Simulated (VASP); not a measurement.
## SiRu4: relaxation of the atoms with PBE

System: SiRu4, a slab with vacuum.

```xyz
5
Lattice="2.7198 0.0000 0.0000 -1.3599 2.3554 0.0000 0.0000 0.0000 21.8663" Properties=species:S:1:pos:R:3 pbc="T T T"
Ru    1.3599    0.7851    4.0000
Ru    0.0000    1.5703    6.1483
Ru    1.3599    0.7851    8.2891
Ru    0.0000    1.5703   10.3663
Si    0.0000    2.3554   12.6253
```

```json
{"Program": "VASP 6.6.1", "Task": "relaxation of the atoms", "Functional": "PBE", "Potentials or basis": "VASP PAW PBE potentials, release 64 (Ru_pv, Si)", "Cutoff": "520 eV", "k mesh": "12 × 12 × 1", "Occupations": "gaussian, width 0.1 eV", "Spin": "no spin polarisation", "Dipole correction": "yes", "Atoms held fixed (from 0)": "[0, 1, 2, 3]", "Further INCAR settings": "ALGO = Fast; EDIFF = 1e-07; IBRION = 2; EDIFFG = -0.025; NSW = 36", "Atoms held along some axes (from 0)": "atom 4 along a and b"}
```

The band gap on the k mesh is zero (bands 30 and 31 overlap by 2.22 eV).

Final structure:
```xyz
5
Lattice="2.7198 0.0000 0.0000 -1.3599 2.3554 0.0000 0.0000 0.0000 21.8663" Properties=species:S:1:pos:R:3 pbc="T T T"
Ru    1.3599    0.7851    4.0000
Ru    0.0000    1.5703    6.1483
Ru    1.3599    0.7851    8.2891
Ru    0.0000    1.5703   10.3663
Si    1.3599    0.0000   12.6253
```

Levels at points of the mesh, in eV from the Fermi level:
```
           k point  band 28  band 29  band 30  band 31  band 32  band 33
(0.00, 0.00, 0.00)    -1.91    -0.95    -0.89    -0.88     0.04     0.08
(0.50, 0.00, 0.00)     0.07     0.77     1.26     1.38     1.57     1.79
(0.00, 0.50, 0.00)     0.00     0.86     1.27     1.37     1.57     1.78
```

It took 70 s on 4 MPI ranks on Oxide Virtual Turin-like Processor, on a shared host, peak memory 0.33 GiB a rank.

Caveat: the relaxation stopped at its first step, so nothing moved.
